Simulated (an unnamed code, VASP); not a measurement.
# Two plane-wave programs on SrTiO3

INCAR

```
  ALGO = Normal
  EDIFF = 1E-8
  ENCUT = 520
  GGA = PS
  ISIF = 2
  ISMEAR = 0
  LASPH = True
  LCHARG = False
  LEFG = True
  LREAL = False
  LWAVE = False
  NBANDS = 28
  NELM = 60
  PREC = Accurate
  SIGMA = 0.01
```

Contents of KPOINTS:

```
k-points
0
Gamma
  8 8 8
```

Contents of POSCAR:

```
SrTiO3
1.0
    3.8911204492      0.0000000000      0.0000000000
    0.0000000000      3.8911204492      0.0000000000
    0.0000000000      0.0000000000      3.8911204492
Sr Ti O
1 1 3
Direct
    0.5000000000      0.5000000000      0.5000000000
    0.0000000000      0.0000000000      0.0000000000
    0.5000000000      0.0000000000      0.0000000000
    0.0000000000      0.5000000000      0.0000000000
    0.0000000000      0.0000000000      0.5000000000
```

Input for the unnamed code:

```yaml
crystal:
  lattice:
    - [3.8911204504, 0.0, 0.0]
    - [0.0, 3.8911204504, 0.0]
    - [0.0, 0.0, 3.8911204504]
  atoms:
    - { symbol: Sr, position: [0.5, 0.5, 0.5] }
    - { symbol: Ti, position: [0.0, 0.0, 0.0] }
    - { symbol: O, position: [0.5, 0.0, 0.0] }
    - { symbol: O, position: [0.0, 0.5, 0.0] }
    - { symbol: O, position: [0.0, 0.0, 0.5] }
basis:
  ecutwfc: 420
kpoints:
  mp_grid: { grid: [8, 8, 8] }
hamiltonian:
  xc: pbesol
scf:
  occupations: { method: fixed }
output:
  forces: true
  stress: true
  eigenvalues: true
  efg: {}
checkpoint:
  read: start.run
  write: ck
  compress: false
  write_wavefunctions: false
  write_every: 100000
```

Alike in both runs: task electric field gradients; functional PBEsol; k mesh 8 × 8 × 8; no spin polarisation.

|  | VASP | unnamed code |
| --- | --- | --- |
| version | VASP 6.6.1 | unnamed code |
| potentials or method | VASP PAW PBE potentials, release 64 (Sr_sv, Ti_sv, O) | scalar-relativistic, plane waves, PAW |
| plane-wave cutoff (eV) | 520 | 420 |
| occupations | gaussian, width 0.01 eV | fixed |
| valence electrons in the cell | 40 | 40 |

|  | VASP | unnamed code | unnamed code less VASP |
| --- | --- | --- | --- |
| gap on the k mesh at the Fermi level (eV) | 1.82 | 1.85 | +0.032 |
| least direct gap on the mesh (eV) | 2.17 | 2.19 | +0.021 |
| pressure (GPa) | 0.7 | 0.0 | -0.68 |
| size of Vzz on the site where it differs most (V/Å²) | 8.3 | 9.9 | +1.58 |

VASP's potentials were made for PBE, not for PBEsol.

Time and hardware:

- unnamed code: 1.5 s of wall time on 2 threads of an Intel Xeon 6975P-C (Granite Rapids), started by `dft run input.yaml --threads 2 --pin off --max-ram 5120MiB --backend cpu --events-out ev --progress --plain --runs-dir out`.

Each run was timed once on a shared host, so it is rough. A run may also have computed things that aren't shown. The unnamed code was a development build. These times show the scale of the cost.
